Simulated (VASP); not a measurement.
# Al3Ru (Im-3m) in VASP: notebook

The runs below take Al3Ru through relaxation of cell and atoms, single point, with PBE.

Program: VASP 6.6.1. These are calculated values, not measurements. Logs are shortened: lines on timing, memory, paths and dates and some standing lists are left out, and cuts for length are marked.

## 1. The cell of the first run

Symmetry: Im-3m, No. 229, cubic system. The conventional cell has a = 4.968 Å, b = 4.968 Å, c = 4.968 Å, α = 90.00°, β = 90.00°, γ = 90.00°. Within 3.3 Å of Al (site symmetry 4/mmm) lie 4 Al at 2.48 Å and 2 Ru at 2.48 Å. Ru (site symmetry m-3m) has 6 Al at 2.48 Å within 3.3 Å.

The cell was generated, and may not be a known phase.

## 2. Relaxation of cell and atoms, PBE

INCAR reads:

```
PREC = Accurate ; ENCUT = 600
EDIFF = 1E-6 ; ISMEAR = 0
SIGMA = 0.1 ; LREAL = False
LASPH = True ; NELM = 60
ALGO = Normal ; ISIF = 3
LWAVE = False ; LCHARG = False
GGA = PE ; IBRION = 2
NSW = 90 ; EDIFFG = -0.04
```

KPOINTS reads:

```
Automatic mesh
0
Gamma
  6 6 6
```

POSCAR reads:

```
Al3Ru
1.0
   -2.4838763700      2.4838763700      2.4838763700
    2.4838763700     -2.4838763700      2.4838763700
    2.4838763700      2.4838763700     -2.4838763700
Al Ru
3 1
Direct
    0.0000000000      0.5000000000      0.5000000000
    0.5000000000      0.0000000000      0.5000000000
    0.5000000000      0.5000000000      0.0000000000
    0.0000000000      0.0000000000      0.0000000000
```

Potentials or basis: VASP PAW PBE potentials, release 64 (Al, Ru_pv).

Launch:

```bash
$ cat potpaw_PBE.64/Al/POTCAR potpaw_PBE.64/Ru_pv/POTCAR > POTCAR
$ mpirun -np 1 vasp_std > vasp.out
```

OUTCAR:

```text
PREC = Accurate
   ENCUT = 600
   EDIFF = 1E-6
   ISMEAR = 0
   LREAL = False
   LASPH = True
   NELM = 60
   ISIF = 3
   GGA = PE
   IBRION = 2
   NSW = 90
   EDIFFG = -0.04

 ion  position               nearest neighbor table
   1  0.000  0.500  0.500-   2 2.48   3 2.48   4 2.48   4 2.48   3 2.48   2 2.48
   2  0.500  0.000  0.500-   1 2.48   3 2.48   4 2.48   3 2.48   4 2.48   1 2.48
   3  0.500  0.500  0.000-   1 2.48   2 2.48   4 2.48   2 2.48   1 2.48   4 2.48
   4  0.000  0.000  0.000-   1 2.48   2 2.48   3 2.48   1 2.48   2 2.48   3 2.48

  LATTYP: Found a body centered cubic cell.
 ALAT       =     4.9677527400

  Lattice vectors:

 A1 = (  -2.4838763700,   2.4838763700,   2.4838763700)
 A2 = (   2.4838763700,  -2.4838763700,   2.4838763700)
 A3 = (   2.4838763700,   2.4838763700,  -2.4838763700)

Analysis of symmetry for initial positions (statically):
=====================================================================
 Subroutine PRICEL returns:
 Original cell was already a primitive cell.

 Routine SETGRP: Setting up the symmetry group for a
 body centered cubic supercell.

 Subroutine GETGRP returns: Found 48 space group operations
 (whereof 48 operations were pure point group operations)
 out of a pool of 48 trial point group operations.

The static configuration has the point symmetry O_h .

Analysis of symmetry for dynamics (positions and initial velocities):
=====================================================================
 Subroutine PRICEL returns:
 Original cell was already a primitive cell.

 Routine SETGRP: Setting up the symmetry group for a
 body centered cubic supercell.

 Subroutine GETGRP returns: Found 48 space group operations
 (whereof 48 operations were pure point group operations)
 out of a pool of 48 trial point group operations.

The dynamic configuration has the point symmetry O_h .

 Subroutine INISYM returns: Found 48 space group operations
 (whereof 48 operations are pure point group operations),
 and found     1 'primitive' translations

----------------------------------------------------------------------------------------

                                     Primitive cell

  volume of cell :      61.2985

  direct lattice vectors                    reciprocal lattice vectors
    -2.483876370  2.483876370  2.483876370     0.000000000  0.201298263  0.201298263
     2.483876370 -2.483876370  2.483876370     0.201298263  0.000000000  0.201298263
     2.483876370  2.483876370 -2.483876370     0.201298263  0.201298263  0.000000000
[... 75 lines left out ...]
   LSORBIT =      F    spin-orbit coupling
   LASPH  =      T    aspherical Exc in radial PAW
   ENCUT  =  600.0 eV  44.10 Ry    6.64 a.u.   8.59  8.59  8.59*2*pi/ulx,y,z
   NELM   =     60;   NELMIN=  2; NELMDL= -5     # of ELM steps
   EDIFF  = 0.1E-05   stopping-criterion for ELM
   LREAL  =      F    real-space projection
   EDIFFG = -.4E-01   stopping-criterion for IOM
   NSW    =     90    number of steps for IOM
   IBRION =      2    ionic relax: 0-MD 1-quasi-New 2-CG
   NFREE  =      1    steps in history (QN), initial steepest desc. (CG)
   ISIF   =      3    stress and relaxation
   ISYM   =      2    0-nonsym 1-usesym 2-fastsym
   POTIM  = 0.5000    time-step for ionic-motion
   TEBEG  =    0.0;   TEEND  =   0.0 temperature during run
   PSTRESS=    0.0 pullay stress
   NELECT =      23.0000    total number of electrons
   NUPDOWN=      -1.0000    fix difference up-down
   EMIN   =  10.00;   EMAX   =-10.00  energy-range for DOS
   EFERMI =   0.00;   METHOD = LEGACY
   ISMEAR =     0;   SIGMA  =   0.10  broadening in eV -4-tet -1-fermi 0-gaus
   EFERMI_NEDOS =   21; number of points for ismear=-14 and -15
   IALGO  =     38    algorithm
   IMIX   =      4    mixing-type and parameters
     AMIX     =   0.40;   BMIX     =  1.00
     AMIX_MAG =   1.60;   BMIX_MAG =  1.00
  volume/ion in A,a.u.               =      15.32       103.42
  Fermi-wavevector in a.u.,A,eV,Ry     =   1.180776  2.231343 18.969673  1.394232
  Thomas-Fermi vector in A             =   2.317062
   LORBIT       =      0    0 simple, 1 ext, 2 COOP (PROOUT), +10 PAW based schemes
   GGA     = PE    functional components
   LHFCALC =     F    Hartree Fock is set to
   AEXX    =    0.0000 exact exchange contribution
   IVDW    =     0    specifies the selected vdW correction
   LEPSILON=     F    determine dielectric tensor
   LRPA    =     F    only Hartree local field effects (RPA)
 conjugate gradient relaxation of ions
 non-spin polarized calculation
 Gauss-broadening in eV      SIGMA  =   0.10
  energy-cutoff  :      600.00
  volume of cell :       61.30
 maximum number of plane-waves:      2093
 NGX is ok and might be reduce to    36

--------------------------------------- Ionic step        1  -------------------------------------------

 number of electron      22.9999999 magnetization

 Free energy of the ion-electron system (eV)
  ---------------------------------------------------
  ext. energy  EPLUGINS =         0.00000000
  ---------------------------------------------------
  free energy    TOTEN  =       -18.17474914 eV

  energy without entropy =      -18.16349069  energy(sigma->0) =      -18.16911992

------------------------ aborting loop because EDIFF is reached ----------------------------------------

  FORCE on cell =-STRESS in cart. coord.  units (eV):
  Direction    XX          YY          ZZ          XY          YZ          ZX
  --------------------------------------------------------------------------------------
  -------------------------------------------------------------------------------------
  Total        6.6387115      6.6387115      6.6387115      0.0000000      0.0000000     -0.0000000
  in kB      173.5179694    173.5179694    173.5179694      0.0000000      0.0000000     -0.0000000
  external PRESSURE =     173.5179694 kB  Pullay stress =       0.0000000 kB
[... 63 lines left out ...]
--------------------------------------- Ionic step        3  -------------------------------------------

 number of electron      23.0000000 magnetization

 Free energy of the ion-electron system (eV)
  ---------------------------------------------------
  ext. energy  EPLUGINS =         0.00000000
  ---------------------------------------------------
  free energy    TOTEN  =       -18.62382807 eV

  energy without entropy =      -18.61164826  energy(sigma->0) =      -18.61773817

 E-fermi :   7.0922     XC(G=0): -10.5005

 val. band max:        7.0836410929   @ k =   0.3333   0.3333   0.0000
 cond. band min:       7.1389423189   @ k =   0.1667   0.1667   0.0000
 fundamental gap:      0.0553012260
 Fermi energy:         7.0921671722

 k-point     1 :       0.0000    0.0000    0.0000
  band No.  band energies     occupation
      1     -34.5423      2.00000
      2     -34.5423      2.00000
      3     -34.5423      2.00000
      4      -2.3366      2.00000
      5       4.6448      2.00000
      6       4.6448      2.00000
      7       5.3602      2.00000
      8       5.3602      2.00000
      9       5.3602      2.00000
     10       6.5903      2.00000
     11       6.5903      2.00000
     12       6.5903      2.00000
     13       9.1490      0.00000
     14       9.1490      0.00000
[... 300 lines left out ...]
  FREE ENERGIE OF THE ION-ELECTRON SYSTEM (eV)
  ---------------------------------------------------
  free  energy   TOTEN  =       -18.6238280739 eV

  energy  without entropy=      -18.6116482590  energy(sigma->0) =      -18.61773817

 reached required accuracy - stopping structural energy minimisation
```

OSZICAR:

```text
N       E                     dE             d eps       ncg     rms          rms(c)
DAV:   1     0.138613191635E+03    0.13861E+03   -0.12579E+04   512   0.150E+03
DAV:   2    -0.149945425628E+02   -0.15361E+03   -0.15182E+03   585   0.329E+02
DAV:   3    -0.184876750624E+02   -0.34931E+01   -0.33873E+01   592   0.480E+01
[... 30 lines left out ...]
DAV:   6    -0.186262613574E+02    0.16175E-01   -0.46204E-02   538   0.157E+00    0.983E-01
DAV:   7    -0.186237953639E+02    0.24660E-02   -0.25834E-02   536   0.901E-01    0.541E-02
DAV:   8    -0.186238481136E+02   -0.52750E-04   -0.63876E-04   525   0.206E-01    0.443E-02
DAV:   9    -0.186238285937E+02    0.19520E-04   -0.99680E-05   557   0.827E-02    0.945E-03
DAV:  10    -0.186238280739E+02    0.51989E-06   -0.59921E-06   531   0.168E-02
   3 F= -.18623828E+02 E0= -.18617738E+02  d E =-.449079E+00
```

CONTCAR:

```text
Al3Ru
   1.00000000000000
    -2.6048526977328006    2.6048526977328006    2.6048526977328006
     2.6048526977328006   -2.6048526977328006    2.6048526977328006
     2.6048526977328006    2.6048526977328006   -2.6048526977328006
  Al              Ru
     3     1
Direct
     0.0000000000000000    0.5000000000000000    0.5000000000000000
     0.5000000000000000    0.0000000000000000    0.5000000000000000
     0.5000000000000000    0.5000000000000000    0.0000000000000000
     0.0000000000000000    0.0000000000000000    0.0000000000000000

  0.00000000E+00  0.00000000E+00  0.00000000E+00
  0.00000000E+00  0.00000000E+00  0.00000000E+00
  0.00000000E+00  0.00000000E+00  0.00000000E+00
  0.00000000E+00  0.00000000E+00  0.00000000E+00
```

It took 29 s on 1 thread of AMD EPYC 9R45 (Zen 5), shared host; peak memory 0.19 GiB.

Results:

```yaml
Free_energy: -18.6238 eV
Relaxed_volume: 17.67 Å³/atom
Relaxed_cell: a = 4.512 Å, b = 4.512 Å, c = 4.512 Å, α = 109.47°, β = 109.47°, γ = 109.47°
Space_group_after_relaxing_to_0.1_Å: Im-3m (No. 229)
Energy_gained_by_relaxing: 112.3 meV/atom
Ionic_steps: 3
Pressure_after_relaxing: 0.0 GPa
Band_gap_on_the_k_mesh: zero (an odd number of electrons rules out a gap without spin polarisation)
```

The path:
| step | energy change (eV) | largest force (eV/Å) | pressure (GPa) | volume (Å³) |
| --- | --- | --- | --- | --- |
| 1 | 0.0000 | 0.0000 | 17.35 | 61.30 |
| 2 | -0.3044 | 0.0000 | -6.49 | 77.23 |
| 3 | -0.4491 | 0.0000 | -0.05 | 70.70 |

Final structure:
```
CELL_PARAMETERS angstrom
-2.60485 2.60485 2.60485
2.60485 -2.60485 2.60485
2.60485 2.60485 -2.60485
ATOMIC_POSITIONS crystal
Al 0.00000 0.50000 0.50000
Al 0.50000 0.00000 0.50000
Al 0.50000 0.50000 0.00000
Ru 0.00000 0.00000 0.00000
```

Levels at points of the mesh, in eV from the Fermi level:
| k point | band 8 | band 9 | band 10 | band 11 | band 12 | band 13 | band 14 | band 15 |
| --- | --- | --- | --- | --- | --- | --- | --- | --- |
| (0.00, 0.00, 0.00) | -1.73 | -1.73 | -0.50 | -0.50 | -0.50 | 2.06 | 2.06 | 2.06 |
| (0.50, 0.00, 0.00) | -2.07 | -2.04 | -0.82 | -0.65 | -0.13 | 1.53 | 1.58 | 3.46 |
| (0.50, 0.50, 0.50) | -3.54 | -2.01 | -0.83 | -0.83 | -0.83 | 0.59 | 0.59 | 4.97 |

Caveat: the volume moved by over 15 % at a fixed basis, so the end points are rough.

(Continued in part 2 of 2.)

The gap in the log of VASP goes by the Fermi energy; the results here count the filled bands.